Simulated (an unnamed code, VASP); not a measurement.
Given: the input of a run of the unnamed code on CdO.

input.yaml

```yaml
crystal:
  lattice:
    - [0.0, 2.3955803263, 2.3955803263]
    - [2.3955803263, 0.0, 2.3955803263]
    - [2.3955803263, 2.3955803263, 0.0]
  atoms:
    - { symbol: Cd, position: [0.0, 0.0, 0.0] }
    - { symbol: O, position: [0.5, 0.5, 0.5] }
hamiltonian:
  xc: { exchange: b88, correlation: pbe }
  pseudopotentials: { kind: paw }
kpoints:
  mp_grid: { grid: [10, 10, 10] }
scf:
  occupations: { method: fermi_dirac, width: 0.05 }
output:
  forces: true
  stress: true
  eigenvalues: true
```

Potentials or basis: unnamed-code PAW.

Run with:

```sh
$ dft run input.yaml --threads 2 --pin off --max-ram 5120MiB --backend cpu --events-out ev --progress --plain --runs-dir out
```

Problem. Translate it to VASP 6.6.1. Potentials there: VASP PAW PBE potentials, release 64 (Cd, O).

Solution. As run (the cutoff follows the program's own potentials):

File INCAR:

```
  ALGO = Normal
  EDIFF = 1E-6
  ENCUT = 600
  GGA = LIBXC
  GGA_COMPAT = False
  ISIF = 2
  ISMEAR = -1
  LASPH = True
  LCHARG = False
  LIBXC1 = GGA_X_B88
  LIBXC2 = GGA_C_PBE
  LREAL = False
  LWAVE = False
  NBANDS = 16
  NELM = 120
  PREC = Accurate
  SIGMA = 0.05
```

Contents of KPOINTS:

```
k-points
0
Gamma
  10 10 10
```

The input POSCAR:

```
CdO
1.0
    0.0000000000      2.3955803263      2.3955803263
    2.3955803263      0.0000000000      2.3955803263
    2.3955803263      2.3955803263      0.0000000000
Cd O
1 1
Direct
    0.0000000000      0.0000000000      0.0000000000
    0.5000000000      0.5000000000      0.5000000000
```

Potentials or basis: VASP PAW PBE potentials, release 64 (Cd, O).

Run with:

```bash
$ cat potpaw_PBE.64/Cd/POTCAR potpaw_PBE.64/O/POTCAR > POTCAR
$ mpirun -np 1 vasp_std > vasp.out
```

Both were run:

|  | VASP | unnamed code | unnamed code less VASP |
| --- | --- | --- | --- |
| gap on the k mesh at the Fermi level (eV) | none | none | - |
| pressure (GPa) | -1.3 | -2.2 | -0.91 |

VASP's potentials were made for PBE, not for b88 exchange, pbe correlation. A gap of «none» marks a metal or a gap that the smearing closes. The functional is the same, so the differences come from potentials, cutoffs and numerics. VASP's potentials hold 18 valence electrons a cell and the unnamed code's 26, so a difference there can come from the potentials and not from the codes.

Run times:

- unnamed code: 0.83 s of wall time on 2 threads of an Arm Neoverse V1, started by `dft run input.yaml --threads 2 --pin off --max-ram 5120MiB --backend cpu --events-out ev --progress --plain --runs-dir out`.

Each time is that of a single run on a host shared with other jobs, which can slow it. A run may also have computed things that aren't shown. The unnamed code was a development build.
